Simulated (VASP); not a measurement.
# Y (P6_3/mmc) in VASP: further runs

The runs below take Y through single point, relaxation of volume and atoms at fixed shape, with PBEsol.

Everything below comes from runs of VASP 6.6.1. Logs are shortened: lines on timing, memory, paths and dates and some standing lists are left out, and cuts for length are marked.

**1. The cell of the first run**

It takes space group P6_3/mmc (No. 194, hexagonal). The conventional cell has a = 3.584 Å, b = 3.584 Å, c = 5.632 Å, α = 90.00°, β = 90.00°, γ = 120.00°. Y (site symmetry -6m2) has 12 Y at 3.49 to 3.58 Å within 4.6 Å.

**2. Single point, PBEsol**

INCAR

```
PREC = Accurate ; ENCUT = 520
EDIFF = 1E-6 ; ISMEAR = 1
SIGMA = 0.1 ; LREAL = False
LASPH = True ; NELM = 60
ALGO = Normal ; ISIF = 2
LWAVE = False ; LCHARG = False
GGA = PS ; NBANDS = 18
```

KPOINTS

```
regular mesh
0
Gamma
  13 13 7
```

POSCAR

```
Y
1.0
    3.5844640666      0.0000000000      0.0000000000
   -1.7922320333      3.1042369406      0.0000000000
    0.0000000000      0.0000000000      5.6317184756
Y
2
Direct
    0.3333333333      0.6666666667      0.2500000000
    0.6666666667      0.3333333333      0.7500000000
```

Potentials or basis: VASP PAW PBE potentials, release 64 (Y_sv).

The run is started by

```console
$ cat potpaw_PBE.64/Y_sv/POTCAR > POTCAR
$ mpirun -np 1 vasp_std > vasp.out
```

OUTCAR:

```text
PREC = Accurate
   ENCUT = 520
   EDIFF = 1E-6
   ISMEAR = 1
   LREAL = False
   LASPH = True
   NELM = 60
   ISIF = 2
   GGA = PS

 ion  position               nearest neighbor table
   1  0.333  0.667  0.250-   2 3.49   2 3.49   2 3.49   2 3.49   2 3.49   2 3.49
   2  0.667  0.333  0.750-   1 3.49   1 3.49   1 3.49   1 3.49   1 3.49   1 3.49

  LATTYP: Found a hexagonal cell.
 ALAT       =     3.5844640666
 C/A-ratio  =     1.5711465845

  Lattice vectors:

 A1 = (   3.5844640666,   0.0000000000,   0.0000000000)
 A2 = (  -1.7922320333,   3.1042369406,   0.0000000000)
 A3 = (   0.0000000000,   0.0000000000,   5.6317184756)

Analysis of symmetry for initial positions (statically):
=====================================================================
 Subroutine PRICEL returns:
 Original cell was already a primitive cell.

 Routine SETGRP: Setting up the symmetry group for a
 hexagonal supercell.

 Subroutine GETGRP returns: Found 24 space group operations
 (whereof 12 operations were pure point group operations)
 out of a pool of 24 trial point group operations.

The static configuration has the point symmetry D_3d.
 The point group associated with its full space group is D_6h.

Analysis of symmetry for dynamics (positions and initial velocities):
=====================================================================
 Subroutine PRICEL returns:
 Original cell was already a primitive cell.

 Routine SETGRP: Setting up the symmetry group for a
 hexagonal supercell.

 Subroutine GETGRP returns: Found 24 space group operations
 (whereof 12 operations were pure point group operations)
 out of a pool of 24 trial point group operations.

The dynamic configuration has the point symmetry D_3d.
 The point group associated with its full space group is D_6h.

 Subroutine INISYM returns: Found 24 space group operations
 (whereof 12 operations are pure point group operations),
 and found     1 'primitive' translations

----------------------------------------------------------------------------------------

                                     Primitive cell

  volume of cell :      62.6643

  direct lattice vectors                    reciprocal lattice vectors
     3.584464067  0.000000000  0.000000000     0.278981734  0.161070179  0.000000000
    -1.792232033  3.104236941  0.000000000     0.000000000  0.322140358  0.000000000
     0.000000000  0.000000000  5.631718476     0.000000000  0.000000000  0.177565694

  length of vectors
     3.584464067  3.584464067  5.631718476     0.322140358  0.322140358  0.177565694

  position of ions in fractional coordinates (direct lattice)
     0.333333333  0.666666667  0.250000000
     0.666666667  0.333333333  0.750000000

  ion indices of the primitive-cell ions
   primitive index   ion index
                 1           1
                 2           2

----------------------------------------------------------------------------------------

 KPOINTS: regular mesh

Automatic generation of k-mesh.
 Grid dimensions read from file:
 generate k-points for:   13   13    7

 Generating k-lattice:

  Cartesian coordinates                     Fractional coordinates (reciprocal lattice)
     0.021460133  0.012390014  0.000000000     0.076923077  0.000000000  0.000000000
     0.000000000  0.024780028  0.000000000     0.000000000  0.076923077  0.000000000
     0.000000000  0.000000000  0.025366528     0.000000000  0.000000000  0.142857143

  Length of vectors
     0.024780028  0.024780028  0.025366528

  Shift w.r.t. Gamma in fractional coordinates (k-lattice)
     0.000000000  0.000000000  0.000000000

 Subroutine IBZKPT returns following result:
 ===========================================

 Found     84 irreducible k-points:

 Following reciprocal coordinates:
            Coordinates               Weight
  0.000000  0.000000  0.000000      1.000000
  0.076923  0.000000  0.000000      6.000000
  0.153846  0.000000  0.000000      6.000000
  0.230769 -0.000000  0.000000      6.000000
  0.307692  0.000000  0.000000      6.000000
  0.384615  0.000000  0.000000      6.000000
[... 16 lines left out ...]
  0.076923  0.000000  0.142857     12.000000
  0.153846  0.000000  0.142857     12.000000
 [... further k-points ...]
   k-points           NKPTS =     84   k-points in BZ     NKDIM =     84   number of bands    NBANDS=     18
   number of dos      NEDOS =    301   number of ions     NIONS =      2
   total plane-waves  NPLWV =  32928
   dimension x,y,z NGX =    28 NGY =   28 NGZ =   42
   dimension x,y,z NGXF=    56 NGYF=   56 NGZF=   84
   ions per type =               2
   NGX,Y,Z   is equivalent  to a cutoff of  12.99, 12.99, 12.40 a.u.
   NGXF,Y,Z  is equivalent  to a cutoff of  25.97, 25.97, 24.80 a.u.
 SYSTEM =  unknown system
   PREC   = accura    normal or accurate (medium, high low for compatibility)
   ISTART =      0    job   : 0-new  1-cont  2-samecut
   ICHARG =      2    charge: 1-file 2-atom 10-const
   ISPIN  =      1    spin polarized calculation?
   LNONCOLLINEAR =      F non collinear calculations
   LSORBIT =      F    spin-orbit coupling
   LASPH  =      T    aspherical Exc in radial PAW
   ENCUT  =  520.0 eV  38.22 Ry    6.18 a.u.   6.66  6.66 10.47*2*pi/ulx,y,z
   NELM   =     60;   NELMIN=  2; NELMDL= -5     # of ELM steps
   EDIFF  = 0.1E-05   stopping-criterion for ELM
   LREAL  =      F    real-space projection
   EDIFFG = 0.1E-04   stopping-criterion for IOM
   NSW    =      0    number of steps for IOM
   IBRION =     -1    ionic relax: 0-MD 1-quasi-New 2-CG
   NFREE  =      0    steps in history (QN), initial steepest desc. (CG)
   ISIF   =      2    stress and relaxation
   ISYM   =      2    0-nonsym 1-usesym 2-fastsym
   POTIM  = 0.5000    time-step for ionic-motion
   TEBEG  =    0.0;   TEEND  =   0.0 temperature during run
   PSTRESS=    0.0 pullay stress
   NELECT =      22.0000    total number of electrons
   NUPDOWN=      -1.0000    fix difference up-down
   EMIN   =  10.00;   EMAX   =-10.00  energy-range for DOS
   EFERMI =   0.00;   METHOD = LEGACY
   ISMEAR =     1;   SIGMA  =   0.10  broadening in eV -4-tet -1-fermi 0-gaus
   EFERMI_NEDOS =   21; number of points for ismear=-14 and -15
   IALGO  =     38    algorithm
   IMIX   =      4    mixing-type and parameters
     AMIX     =   0.40;   BMIX     =  1.00
     AMIX_MAG =   1.60;   BMIX_MAG =  1.00
  volume/ion in A,a.u.               =      31.33       211.44
  Fermi-wavevector in a.u.,A,eV,Ry     =   1.154895  2.182434 18.147202  1.333782
  Thomas-Fermi vector in A             =   2.291528
   LORBIT       =      0    0 simple, 1 ext, 2 COOP (PROOUT), +10 PAW based schemes
   GGA     = PS    functional components
   LHFCALC =     F    Hartree Fock is set to
   AEXX    =    0.0000 exact exchange contribution
   IVDW    =     0    specifies the selected vdW correction
   LEPSILON=     F    determine dielectric tensor
   LRPA    =     F    only Hartree local field effects (RPA)
 non-spin polarized calculation
 Methfessel and Paxton  Order N= 1 SIGMA  =   0.10
  energy-cutoff  :      520.00
  volume of cell :       62.66
 maximum number of plane-waves:      1725
 NGX is ok and might be reduce to    28

 number of electron      22.0000001 magnetization

 Free energy of the ion-electron system (eV)
  ---------------------------------------------------
  ext. energy  EPLUGINS =         0.00000000
  ---------------------------------------------------
  free energy    TOTEN  =       -13.63303087 eV

  energy without entropy =      -13.63003571  energy(sigma->0) =      -13.63203249

 E-fermi :   3.1162     XC(G=0):  -9.7197

 val. band max:        3.1156981028   @ k =   0.3077   0.0000   0.4286
 cond. band min:       3.1446851751   @ k =   0.3846   0.1538   0.4286
 fundamental gap:      0.0289870723
 Fermi energy:         3.1161642825

 k-point     1 :       0.0000    0.0000    0.0000
  band No.  band energies     occupation
      1     -39.3682      2.00000
      2     -39.2778      2.00000
      3     -19.7272      2.00000
      4     -19.1660      2.00000
      5     -19.1660      2.00000
      6     -19.0624      2.00000
[... 10 lines left out ...]
     17       6.0025      0.00000
     18       6.0025      0.00000

 k-point     2 :       0.0769    0.0000    0.0000
  band No.  band energies     occupation
      1     -39.3645      2.00000
      2     -39.2764      2.00000
      3     -19.7148      2.00000
      4     -19.1916      2.00000
      5     -19.1747      2.00000
      6     -19.0894      2.00000
[... 10 lines left out ...]
     17       5.8214      0.00000
     18       5.8736      0.00000

 k-point     3 :       0.1538    0.0000    0.0000
  band No.  band energies     occupation
      1     -39.3542      2.00000
      2     -39.2729      2.00000
      3     -19.6790      2.00000
      4     -19.2627      2.00000
      5     -19.1981      2.00000
      6     -19.1625      2.00000
[... 10 lines left out ...]
     17       5.8258      0.00000
     18       5.9970      0.00000

 k-point     4 :       0.2308   -0.0000    0.0000
  band No.  band energies     occupation
      1     -39.3390      2.00000
      2     -39.2685      2.00000
      3     -19.6240      2.00000
      4     -19.3632      2.00000
      5     -19.2616      2.00000
      6     -19.2296      2.00000
[... 375 lines left out ...]
      4     -19.1609      2.00000
      5     -19.1609      2.00000
      6     -19.0676      2.00000
[... 10 lines left out ...]
     17       6.2322      0.00000
     18       6.2322      0.00000

 k-point    23 :       0.0769    0.0000    0.1429
  band No.  band energies     occupation
      1     -39.3602      2.00000
      2     -39.2808      2.00000
      3     -19.6839      2.00000
      4     -19.1857      2.00000
      5     -19.1694      2.00000
      6     -19.1074      2.00000
[... 10 lines left out ...]
     17       6.1435      0.00000
     18       6.1602      0.00000

 k-point    24 :       0.1538    0.0000    0.1429
  band No.  band energies     occupation
      1     -39.3502      2.00000
      2     -39.2770      2.00000
      3     -19.6537      2.00000
      4     -19.2539      2.00000
      5     -19.1921      2.00000
      6     -19.1850      2.00000
[... 10 lines left out ...]
     17       6.0902      0.00000
     18       6.1690      0.00000

 [... further k-points ...]

------------------------ aborting loop because EDIFF is reached ----------------------------------------

  FORCE on cell =-STRESS in cart. coord.  units (eV):
  Direction    XX          YY          ZZ          XY          YZ          ZX
  --------------------------------------------------------------------------------------
  -------------------------------------------------------------------------------------
  Total        0.0363549      0.0363549     -0.2143932      0.0000000      0.0000000      0.0000000
  in kB        0.9295077      0.9295077     -5.4815275      0.0000000      0.0000000      0.0000000
  external PRESSURE =      -1.2075040 kB  Pullay stress =       0.0000000 kB

 VOLUME and BASIS-vectors are now :
 -----------------------------------------------------------------------------
  energy-cutoff  :      520.00
  volume of cell :       62.66
      direct lattice vectors                 reciprocal lattice vectors
     3.584464067  0.000000000  0.000000000     0.278981734  0.161070179  0.000000000
    -1.792232033  3.104236941  0.000000000     0.000000000  0.322140358  0.000000000
     0.000000000  0.000000000  5.631718476     0.000000000  0.000000000  0.177565694

 POSITION                                       TOTAL-FORCE (eV/Angst)
 -----------------------------------------------------------------------------------
     -0.00000      2.06949      1.40793        -0.000000     -0.000000      0.000000
      1.79223      1.03475      4.22379         0.000000      0.000000      0.000000
 -----------------------------------------------------------------------------------
    total drift:                               -0.000000      0.000000     -0.000000

  FREE ENERGIE OF THE ION-ELECTRON SYSTEM (eV)
  ---------------------------------------------------
  free  energy   TOTEN  =       -13.6330308734 eV

  energy  without entropy=      -13.6300357095  energy(sigma->0) =      -13.63203249
```

Run time: 98 s. Hardware: 1 thread of Intel Xeon 6975P-C (Granite Rapids), shared host; peak memory 0.24 GiB.

Results:

```
Free energy            : -13.6330 eV
Pressure               : -0.1 GPa
Band gap on the k mesh : zero (bands 11 and 12 overlap by 1.50 eV)
```

Caveat: the PAW data sets were made with another functional, which shifts forces and pressure a little.

**3. Relaxation of volume and atoms at fixed shape, PBEsol**

This run uses another cell than the first one, of 33.01 Å³/atom.

INCAR

```
SYSTEM = Y
PREC = Accurate
ENCUT = 600
EDIFF = 1E-6
ISMEAR = 1
SIGMA = 0.1
LREAL = .False.
LASPH = .True.
NELM = 60
ALGO = Normal
ISIF = 8
LWAVE = .False.
LCHARG = .False.
GGA = PS
IBRION = 2
NSW = 50
EDIFFG = -0.01
```

KPOINTS

```
Automatic mesh
0
Gamma
  13 13 7
  0 0 0
```

POSCAR

```
Y
1.0
    3.6474000000      0.0000000000      0.0000000000
   -1.8237000000      3.1587410000      0.0000000000
    0.0000000000      0.0000000000      5.7306000000
Y
2
Direct
    0.3333333333      0.6666666667      0.2500000000
    0.6666666667      0.3333333333      0.7500000000
```

Potentials or basis: VASP PAW PBE potentials, release 64 (Y_sv).

The run is started by

```console
$ cat potpaw_PBE.64/Y_sv/POTCAR > POTCAR
$ mpirun -np 1 vasp_std > vasp.out
```

Run time: 4.4 min. Hardware: 1 thread of Intel Xeon 6975P-C (Granite Rapids), shared host; peak memory 0.28 GiB.

Results (log left out):

```yaml
Free_energy: -13.6335 eV
Relaxed_volume: 31.23 Å³/atom
Relaxed_cell: a = 3.580 Å, b = 3.580 Å, c = 5.625 Å, α = 90.00°, β = 90.00°, γ = 120.00°
Space_group_after_relaxing_to_0.1_Å: P6_3/mmc (No. 194)
Energy_gained_by_relaxing: 12.3 meV/atom
Ionic_steps: 3
Pressure_after_relaxing: 0.0 GPa
Band_gap_on_the_k_mesh: zero (bands 11 and 12 overlap by 1.51 eV)
```

Stress tensor (GPa, compression positive):
```
 0.23  0.00  0.00
 0.00  0.23  0.00
 0.00  0.00 -0.40
```

The path:
| step | energy change (eV) | largest force (eV/Å) | pressure (GPa) | volume (Å³) |
| --- | --- | --- | --- | --- |
| 1 | 0.0000 | 0.0000 | -2.15 | 66.02 |
| 2 | -0.0238 | 0.0000 | 0.38 | 61.88 |
| 3 | -0.0245 | 0.0000 | 0.02 | 62.46 |

Final structure:
```xyz
2
Lattice="3.5805 0.0000 0.0000 -1.7902 3.1008 0.0000 0.0000 0.0000 5.6255" Properties=species:S:1:pos:R:3 pbc="T T T"
Y     0.0000    2.0672    1.4064
Y     1.7902    1.0336    4.2191
```

Levels at points of the mesh, in eV from the Fermi level:
| k point | band 7 | band 8 | band 9 | band 10 | band 11 | band 12 | band 13 | band 14 | band 15 |
| --- | --- | --- | --- | --- | --- | --- | --- | --- | --- |
| (0.00, 0.00, 0.00) | -22.17 | -22.13 | -4.78 | -1.95 | 1.05 | 1.78 | 1.78 | 2.09 | 2.43 |

Caveat: the PAW data sets were made with another functional, which shifts forces and pressure a little.

The gap in the log of VASP goes by the Fermi energy; the results here count the filled bands.